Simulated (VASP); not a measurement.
## AlH7: single point with PBE

Crystal: AlH7.

```
CELL_PARAMETERS angstrom
5.28605 0.00000 0.00000
-2.64302 4.57785 0.00000
0.00000 0.00000 3.66777
ATOMIC_POSITIONS crystal
Al 0.00000 0.00000 0.50000
H 0.42429 0.99991 0.50000
H 0.00009 0.42438 0.50000
H 0.57562 0.57571 0.50000
H 0.57571 0.00009 0.50000
H 0.99991 0.57562 0.50000
H 0.42438 0.42429 0.50000
H 0.00000 0.00000 0.00000
```

The cell was generated, and may not be a known phase.

- Program: VASP 6.6.1
- Task: single point
- Functional: PBE
- Potentials or basis: VASP PAW PBE potentials, release 64 (Al, H)
- Cutoff: 500 eV
- k mesh: 4 × 4 × 4
- Occupations: gaussian, width 0.2 eV
- Spin: no spin polarisation

```yaml
Pressure: 0.1 GPa
Largest_force: 0.015 eV/Å
Band_gap_on_the_k_mesh: zero (bands 5 and 6 overlap by 1.78 eV)
```

Forces in eV/Å, atoms in the order of the input:
```
Al   0.000  0.000  0.000
H    0.015  0.001  0.000
H   -0.008  0.012  0.000
H   -0.007 -0.013  0.000
H   -0.015 -0.001  0.000
H    0.008 -0.012  0.000
H    0.007  0.013  0.000
H    0.000  0.000  0.000
```

Stress tensor (GPa, compression positive):
```
 0.25  0.00  0.00
 0.00  0.25  0.00
 0.00  0.00 -0.07
```

Levels at points of the mesh, in eV from the Fermi level:
```csv
k point,band 2,band 3,band 4,band 5,band 6,band 7,band 8,band 9
"(0.00, 0.00, 0.00)",-6.49,-6.49,-5.36,-0.94,-0.94,3.64,3.69,4.66
"(0.50, 0.00, 0.00)",-8.43,-6.73,-5.85,0.75,1.12,3.62,3.96,4.73
"(0.00, 0.00, 0.50)",-6.32,-6.32,-5.24,-1.12,-0.11,-0.11,3.59,5.62
"(0.50, 0.00, 0.50)",-7.71,-6.52,-5.14,-2.96,1.61,2.54,4.74,5.09
```

Run time: 14 s on 1 thread of Intel Xeon 8481C (shared host), peak memory 0.19 GiB.

Caveat: the k points lie up to 0.43 Å⁻¹ apart, too coarse for converged energies and pressures of a metal.
